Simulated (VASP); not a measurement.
# C (I4_1/amd) in VASP: notebook, part 2 of 2

VASP 6.6.1. Earlier steps stand in the parts before.

**3. Single point, r2SCAN**

Contents of POSCAR:

```
C
1.0
    0.0000000000      1.8078331732      1.7355198462
    1.8078331732      0.0000000000      1.7355198462
    1.8078331732      1.8078331732      0.0000000000
C
2
Direct
    0.5000000000      0.5000000000      0.5000000000
    0.7500000000      0.7500000000      0.7500000000
```

Contents of INCAR.step1:

```
SYSTEM = C
ALGO = Normal ; EDIFF = 1E-5
ENCUT = 1430 ; GGA = PE
GGA_COMPAT = .False. ; ISMEAR = 0
LASPH = .True. ; LCHARG = .False.
LREAL = .False. ; LWAVE = .True.
NBANDS = 11 ; NELM = 120
PREC = Accurate ; SIGMA = 0.05
```

Contents of INCAR.step2:

```
SYSTEM = C
ALGO = Normal ; EDIFF = 1E-6
ENCUT = 1430 ; GGA_COMPAT = .False.
ISIF = 2 ; ISMEAR = 0
ISTART = 1 ; LASPH = .True.
LCHARG = .False. ; LMIXTAU = .True.
LREAL = .False. ; LWAVE = .False.
METAGGA = R2SCAN ; NBANDS = 11
NELM = 120 ; PREC = Accurate
SIGMA = 0.05
```

Contents of KPOINTS:

```
k-points
0
Gamma
  12 12 12
  0 0 0
```

Potentials or basis: VASP PAW PBE potentials, release 64 (C_h).

Launch:

```bash
$ cat potpaw_PBE.64/C_h/POTCAR > POTCAR
$ cp INCAR.step1 INCAR
$ mpirun -np 1 vasp_std > vasp.out
$ cp INCAR.step2 INCAR
$ mpirun -np 1 vasp_std > vasp.out
```

OUTCAR:

```text
SYSTEM = C
   EDIFF = 1E-6
   ENCUT = 1430
   ISIF = 2
   ISMEAR = 0
   ISTART = 1
   LASPH = .True.
   LREAL = .False.
   METAGGA = R2SCAN
   NELM = 120
   PREC = Accurate

 ion  position               nearest neighbor table
   1  0.500  0.500  0.500-
   2  0.750  0.750  0.750-

  LATTYP: Found a body centered tetragonal cell.
 ALAT       =     2.5566621920
 C/A-ratio  =     1.3576450198

  Lattice vectors:

 A1 = (   0.0000000000,  -1.8078331732,  -1.7355198462)
 A2 = (   0.0000000000,   1.8078331732,  -1.7355198462)
 A3 = (   1.8078331732,   0.0000000000,   1.7355198462)

Analysis of symmetry for initial positions (statically):
=====================================================================
 Subroutine PRICEL returns:
 Original cell was already a primitive cell.

 Routine SETGRP: Setting up the symmetry group for a
 body centered tetragonal supercell.

 Subroutine GETGRP returns: Found 16 space group operations
 (whereof  8 operations were pure point group operations)
 out of a pool of 16 trial point group operations.

The static configuration has the point symmetry D_2d.
 The point group associated with its full space group is D_4h.

Analysis of symmetry for dynamics (positions and initial velocities):
=====================================================================
 Subroutine PRICEL returns:
 Original cell was already a primitive cell.

 Routine SETGRP: Setting up the symmetry group for a
 body centered tetragonal supercell.

 Subroutine GETGRP returns: Found 16 space group operations
 (whereof  8 operations were pure point group operations)
 out of a pool of 16 trial point group operations.

The dynamic configuration has the point symmetry D_2d.
 The point group associated with its full space group is D_4h.

 Subroutine INISYM returns: Found 16 space group operations
 (whereof  8 operations are pure point group operations),
 and found     1 'primitive' translations

----------------------------------------------------------------------------------------

                                     Primitive cell

  volume of cell :      11.3443

  direct lattice vectors                    reciprocal lattice vectors
     0.000000000  1.807833173  1.735519846    -0.276574192  0.276574192  0.288098117
     1.807833173  0.000000000  1.735519846     0.276574192 -0.276574192  0.288098117
     1.807833173  1.807833173  0.000000000     0.276574192  0.276574192 -0.288098117

  length of vectors
     2.506050662  2.506050662  2.556662192     0.485785028  0.485785028  0.485785028

  position of ions in fractional coordinates (direct lattice)
     0.500000000  0.500000000  0.500000000
     0.750000000  0.750000000  0.750000000

  ion indices of the primitive-cell ions
   primitive index   ion index
                 1           1
                 2           2

----------------------------------------------------------------------------------------

 KPOINTS: k-points

Automatic generation of k-mesh.
 Grid dimensions read from file:
 generate k-points for:   12   12   12

 Generating k-lattice:

  Cartesian coordinates                     Fractional coordinates (reciprocal lattice)
    -0.023047849  0.023047849  0.024008176     0.083333333 -0.000000000  0.000000000
     0.023047849 -0.023047849  0.024008176    -0.000000000  0.083333333  0.000000000
     0.023047849  0.023047849 -0.024008176     0.000000000  0.000000000  0.083333333

  Length of vectors
     0.040482086  0.040482086  0.040482086

  Shift w.r.t. Gamma in fractional coordinates (k-lattice)
     0.000000000  0.000000000  0.000000000

 Subroutine IBZKPT returns following result:
 ===========================================

 Found    163 irreducible k-points:

 Following reciprocal coordinates:
            Coordinates               Weight
  0.000000  0.000000  0.000000      1.000000
  0.083333 -0.000000  0.000000      8.000000
  0.166667 -0.000000  0.000000      8.000000
  0.250000 -0.000000  0.000000      8.000000
  0.333333  0.000000  0.000000      8.000000
  0.416667 -0.000000  0.000000      8.000000
[... 16 lines left out ...]
  0.500000  0.166667  0.000000      8.000000
 -0.416667  0.166667  0.000000      8.000000
 [... further k-points ...]
   k-points           NKPTS =    163   k-points in BZ     NKDIM =    163   number of bands    NBANDS=     11
   number of dos      NEDOS =    301   number of ions     NIONS =      2
   total plane-waves  NPLWV =  32768
   dimension x,y,z NGX =    32 NGY =   32 NGZ =   32
   dimension x,y,z NGXF=    64 NGYF=   64 NGZF=   64
   ions per type =               2
   NGX,Y,Z   is equivalent  to a cutoff of  21.23, 21.23, 20.81 a.u.
   NGXF,Y,Z  is equivalent  to a cutoff of  42.46, 42.46, 41.62 a.u.
 SYSTEM =  C
   PREC   = accura    normal or accurate (medium, high low for compatibility)
   ISTART =      1    job   : 0-new  1-cont  2-samecut
   ICHARG =      0    charge: 1-file 2-atom 10-const
   ISPIN  =      1    spin polarized calculation?
   LNONCOLLINEAR =      F non collinear calculations
   LSORBIT =      F    spin-orbit coupling
   LASPH  =      T    aspherical Exc in radial PAW
   ENCUT  = 1430.0 eV 105.10 Ry   10.25 a.u.   7.73  7.73  7.88*2*pi/ulx,y,z
   NELM   =    120;   NELMIN=  2; NELMDL=  0     # of ELM steps
   EDIFF  = 0.1E-05   stopping-criterion for ELM
   LREAL  =      F    real-space projection
[... 7 lines left out ...]
   TEBEG  =    0.0;   TEEND  =   0.0 temperature during run
   PSTRESS=    0.0 pullay stress
   NELECT =       8.0000    total number of electrons
   NUPDOWN=      -1.0000    fix difference up-down
   EMIN   =  10.00;   EMAX   =-10.00  energy-range for DOS
   EFERMI =   0.00;   METHOD = LEGACY
   ISMEAR =     0;   SIGMA  =   0.05  broadening in eV -4-tet -1-fermi 0-gaus
   EFERMI_NEDOS =   21; number of points for ismear=-14 and -15
   IALGO  =     38    algorithm
   IMIX   =      4    mixing-type and parameters
     AMIX     =   0.40;   BMIX     =  1.00
     AMIX_MAG =   1.60;   BMIX_MAG =  1.00
  volume/ion in A,a.u.               =       5.67        38.28
  Fermi-wavevector in a.u.,A,eV,Ry     =   1.457178  2.753668 28.890189  2.123369
  Thomas-Fermi vector in A             =   2.574010
   LORBIT       =      0    0 simple, 1 ext, 2 COOP (PROOUT), +10 PAW based schemes
   METAGGA = R2SCAN    functional components
   LHFCALC =     F    Hartree Fock is set to
   AEXX    =    0.0000 exact exchange contribution
   IVDW    =     0    specifies the selected vdW correction
   LEPSILON=     F    determine dielectric tensor
   LRPA    =     F    only Hartree local field effects (RPA)
 non-spin polarized calculation
 Gauss-broadening in eV      SIGMA  =   0.05
  energy-cutoff  :     1430.00
  volume of cell :       11.34
 maximum number of plane-waves:      1406
   NGX = 15   NGY = 15   NGZ = 15

 number of electron       8.0000000 magnetization

 Free energy of the ion-electron system (eV)
  ---------------------------------------------------
  ext. energy  EPLUGINS =         0.00000000
  ---------------------------------------------------
  free energy    TOTEN  =       -19.68426045 eV

  energy without entropy =      -19.68426045  energy(sigma->0) =      -19.68426045

 E-fermi :  11.6274     XC(G=0): -14.2714

 val. band max:       11.3210118211   @ k =   0.0000   0.0000   0.0000
 cond. band min:      14.6253991444   @ k =   0.3333   0.3333   0.0000
 fundamental gap:      3.3043873234
 Fermi energy:        11.6273634395

 k-point     1 :       0.0000    0.0000    0.0000
  band No.  band energies     occupation
      1     -11.7585      2.00000
      2      10.7036      2.00000
      3      10.7036      2.00000
      4      11.3210      2.00000
      5      16.4418      0.00000
      6      16.9871      0.00000
      7      16.9871      0.00000
      8      24.7329      0.00000
      9      31.3285      0.00000
     10      37.1844      0.00000
     11      39.0404      0.00000
[... 309 lines left out ...]
 k-point    24 :      -0.4167    0.1667    0.0000
  band No.  band energies     occupation
      1      -5.4195      2.00000
      2      -2.1443      2.00000
      3       5.5491      2.00000
      4       6.7156      2.00000
      5      18.2368      0.00000
      6      21.6442      0.00000
      7      23.0581      0.00000
      8      27.1009      0.00000
      9      31.3149      0.00000
     10      36.1603      0.00000
     11      36.9409      0.00000

 [... further k-points ...]

------------------------ aborting loop because EDIFF is reached ----------------------------------------

  FORCE on cell =-STRESS in cart. coord.  units (eV):
  Direction    XX          YY          ZZ          XY          YZ          ZX
  --------------------------------------------------------------------------------------
  -------------------------------------------------------------------------------------
  Total       -1.1240189     -1.1240189      1.6088365      0.0000000      0.0000000      0.0000000
  in kB     -158.7478716   -158.7478716    227.2198245      0.0000000      0.0000000      0.0000000
  external PRESSURE =     -30.0919729 kB  Pullay stress =       0.0000000 kB

 VOLUME and BASIS-vectors are now :
 -----------------------------------------------------------------------------
  energy-cutoff  :     1430.00
  volume of cell :       11.34
      direct lattice vectors                 reciprocal lattice vectors
     0.000000000  1.807833173  1.735519846    -0.276574192  0.276574192  0.288098117
     1.807833173  0.000000000  1.735519846     0.276574192 -0.276574192  0.288098117
     1.807833173  1.807833173  0.000000000     0.276574192  0.276574192 -0.288098117

 POSITION                                       TOTAL-FORCE (eV/Angst)
 -----------------------------------------------------------------------------------
      1.80783      1.80783      1.73552        -0.000000     -0.000000     -0.000000
      2.71175      2.71175      2.60328         0.000000      0.000000      0.000000
 -----------------------------------------------------------------------------------
    total drift:                               -0.000000     -0.000000      0.000000

  FREE ENERGIE OF THE ION-ELECTRON SYSTEM (eV)
  ---------------------------------------------------
  free  energy   TOTEN  =       -19.6842604502 eV

  energy  without entropy=      -19.6842604502  energy(sigma->0) =      -19.68426045
```

It took 4.1 min on 1 thread of AMD EPYC 7R13 (Zen 3), shared host; peak memory 0.19 GiB.

What came out:

```
Free energy            : -19.6843 eV
Pressure               : -3.0 GPa
Band gap on the k mesh : 3.30 eV (least direct gap 5.12 eV)
```

Stress tensor (GPa, compression positive):
```
-15.87   0.00   0.00
  0.00 -15.87   0.00
  0.00   0.00  22.72
```

Levels at points of the mesh, in eV from the valence-band top:
| k point | band 1 | band 2 | band 3 | band 4 | band 5 | band 6 | band 7 | band 8 | band 9 |
| --- | --- | --- | --- | --- | --- | --- | --- | --- | --- |
| (0.00, 0.00, 0.00) | -23.08 | -0.62 | -0.62 | 0.00 | 5.12 | 5.67 | 5.67 | 13.41 | 20.01 |
| (0.50, 0.00, 0.00) | -17.13 | -14.43 | -3.75 | -3.01 | 7.93 | 8.32 | 9.48 | 16.34 | 22.74 |
| (0.50, 0.50, 0.00) | -13.54 | -13.54 | -7.46 | -7.46 | 3.96 | 3.96 | 17.64 | 17.64 | 24.59 |
| (0.50, 0.00, 0.50) | -14.19 | -14.19 | -6.83 | -6.83 | 4.96 | 4.96 | 17.34 | 17.34 | 23.93 |

Caveat: the stress differs along the axes, from -16 to 23 GPa; the PAW data sets were made with another functional, which shifts forces and pressure a little.
